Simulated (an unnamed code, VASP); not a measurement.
## Two plane-wave programs on MgSi4N2

```
Mg Si N
1.0
    -1.78093    3.29797    4.49499
     1.78093   -3.29797    4.49499
     1.78093    3.29797   -4.49499
Mg Si N
1 4 2
Direct
  0.00000 0.00000 0.00000
  0.49538 0.67817 0.81721
  0.50462 0.32183 0.18279
  0.86097 0.67817 0.18279
  0.13903 0.32183 0.81721
  0.78869 0.50000 0.28869
  0.21131 0.50000 0.71131
```

Alike in both runs: functional PBE; k mesh 10 × 10 × 10; occupations gaussian, width 0.1 eV; no spin polarisation.

The unnamed code relaxed the structure, and its values are those at the end. VASP's run is a single point on that final structure, the one shown.

|  | VASP | unnamed code |
| --- | --- | --- |
| version | VASP 6.6.1 | unnamed code |
| potentials or method | VASP PAW PBE potentials, release 64 (Mg, Si, N) | scalar-relativistic, plane waves, PAW |
| plane-wave cutoff (eV) | 520 | 420 |
| valence electrons in the cell | 28 | 36 |

|  | VASP | unnamed code | unnamed code less VASP |
| --- | --- | --- | --- |
| gap on the k mesh at the Fermi level (eV) | none | none | - |
| pressure (GPa) | -0.2 | 0.0 | +0.20 |
| rms of the force components (eV/Å) | 0.005 | 0.002 | -0.0030 |

A gap of «none» marks a metal or a gap that the smearing closes. VASP's potentials hold 28 valence electrons a cell and the unnamed code's 36, so a difference there can come from the potentials and not from the codes.

Time and hardware:

- unnamed code: 158 s of wall time on 1 thread of an Arm Neoverse V1, started by `dft run input.yaml --threads 1 --pin off --max-ram 2560MiB --backend cpu --events-out ev --progress --plain --runs-dir out`.

Each time is that of a single run on a shared host, so it is rough. The unnamed code's time covers its whole relaxation, of 5 steps. The unnamed code was a development build.
